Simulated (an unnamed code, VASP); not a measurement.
## CsO7 in VASP and in the unnamed code

```
CELL_PARAMETERS angstrom
0.00000 3.50566 3.50566
3.50566 0.00000 3.50566
3.50566 3.50566 0.00000
ATOMIC_POSITIONS crystal
Cs 0.00000 0.00000 0.00000
O 0.50000 0.50000 0.50000
O 0.00000 0.00000 0.50000
O 0.50000 0.00000 0.50000
O 0.00000 0.50000 0.50000
O 0.50000 0.50000 0.00000
O 0.00000 0.50000 0.00000
O 0.50000 0.00000 0.00000
```

Change from the starting cell: species swapped into the LiPd7 type (Fm-3m, No. 225).

Alike in both runs: functional PBE; k mesh 10 × 10 × 10; occupations gaussian, width 0.1 eV; no spin polarisation.

The unnamed code relaxed the structure, and its values are those at the end. VASP's run is a single point on that final structure, the one shown.

```csv
,VASP,unnamed code
version,VASP 6.6.1,unnamed code
potentials or method,"VASP PAW PBE potentials, release 64 (Cs_sv, O)","scalar-relativistic, plane waves, PAW"
plane-wave cutoff (eV),520,420
valence electrons in the cell,51,51
```

VASP gave:

* gap on the k mesh at the Fermi level (eV): none
* pressure (GPa): 1.6

Task: Estimate the unnamed code's values.

Result: gap on the k mesh at the Fermi level (eV): none; pressure (GPa): 0.0.

A gap of «none» marks a metal or a gap that the smearing closes.

Neither program's run includes spin-orbit coupling.

Cost of the runs:

- unnamed code: 22 s of wall time on 1 thread of an Intel Xeon 6975P-C (Granite Rapids), started by `dft run input.yaml --threads 1 --pin off --max-ram 2048MiB --backend cpu --events-out ev --progress --plain --runs-dir out`.

Each time is that of a single run on a host shared with other jobs, which can slow it. The unnamed code's time covers its whole relaxation, of 5 steps. The unnamed code was a development build. These times show the scale of the cost.
